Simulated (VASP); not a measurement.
Set up this calculation in VASP 6.6.1, as the native input.

| Item | Value |
| --- | --- |
| Task | single point |
| Functional | PBE |
| Potentials or basis | VASP PAW PBE potentials, release 64 (Zr_sv, Si) |
| Cutoff | 400 eV |
| k mesh | 6 × 6 × 1 |
| Occupations | gaussian, width 0.1 eV |
| Spin | no spin polarisation |
| Dipole correction | yes |
| Further INCAR settings | ALGO = Normal; EDIFF = 1e-06; NBANDS = 17; NELMDL = -8 |

The structure of ZrSi2 lies in POSCAR:

```
ZrSi2
1.0
    3.4999510102      0.0000000000      0.0000000000
    0.0000000000      3.4999510102      0.0000000000
    0.0000000000      0.0000000000     28.2743986400
Zr Si
1 2
Direct
    0.0000000000      0.0000000000      0.3006253151
    0.5000000000      0.5000000000      0.3439812153
    0.5000000000      0.5000000000      0.2572694149
```

The cell was generated, and may not be a known phase.

One way to write it, as run:

INCAR

```
SYSTEM = ZrSi2
PREC = Accurate
ENCUT = 400
EDIFF = 1E-6
ISMEAR = 0
SIGMA = 0.1
LREAL = .False.
LASPH = .True.
NELM = 120
ALGO = Normal
ISIF = 2
LWAVE = .False.
LCHARG = .False.
LDIPOL = .True.
IDIPOL = 3
DIPOL = 0.5 0.5 0.301
GGA = PE
NBANDS = 17
GGA_COMPAT = .False.
NELMDL = -8
```

KPOINTS

```
Automatic mesh
0
Gamma
  6 6 1
  0 0 0
```

Potentials or basis: VASP PAW PBE potentials, release 64 (Zr_sv, Si).

The run is started by

```bash
$ cat potpaw_PBE.64/Zr_sv/POTCAR potpaw_PBE.64/Si/POTCAR > POTCAR
$ mpirun -np 1 vasp_std > vasp.out
```

It gave:

* Largest force: 0.014 eV/Å
* Band gap on the k mesh: zero (bands 10 and 11 overlap by 0.53 eV)

Run time: 60 s on 1 thread of Intel(R) Xeon(R) Processor (Emerald Rapids) (shared host), peak memory 0.33 GiB.
